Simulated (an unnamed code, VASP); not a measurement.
# Sn: VASP beside the unnamed code

```
CELL_PARAMETERS angstrom
2.87432 0.00000 0.00000
-1.43716 2.48923 0.00000
0.00000 0.00000 5.47713
ATOMIC_POSITIONS crystal
Sn 0.33333 0.66667 0.25000
Sn 0.66667 0.33333 0.75000
```

Alike in both runs: task relaxation of cell and atoms; functional PBEsol; k mesh 12 × 12 × 4; occupations gaussian, width 0.1 eV; no spin polarisation.

```csv
,VASP,unnamed code
version,VASP 6.6.1,unnamed code
potentials or method,"VASP PAW PBE potentials, release 64 (Sn_d), cutoff 600 eV","scalar-relativistic, plane waves, PAW"
valence electrons in the cell,28,28
```

VASP gave:

- gap on the k mesh at the Fermi level, each at its own relaxed structure (eV): none
- relaxed volume (Å³/atom): 26.07
- relaxed length of the cell vector where the two differ most in proportion (Å): 5.343

Q: Which values does the unnamed code return?

A: gap on the k mesh at the Fermi level, each at its own relaxed structure (eV): none; relaxed volume (Å³/atom): 26.04; relaxed length of the cell vector where the two differ most in proportion (Å): 5.349.

VASP's potentials were made for PBE, not for PBEsol. A gap of «none» marks a metal or a gap that the smearing closes.

Noted on VASP's run: the volume moved by over 15 %.

Run times:

- unnamed code: 24 s of wall time on 1 thread of an Arm Neoverse V1, started by `dft run input.yaml --threads 1 --pin off --max-ram 2560MiB --backend cpu --events-out ev --progress --plain --runs-dir out`.

Each time is that of a single run on a host shared with other jobs, which can slow it. The unnamed code's time covers its whole relaxation, of 10 steps. The unnamed code was a development build. These times show the scale of the cost.
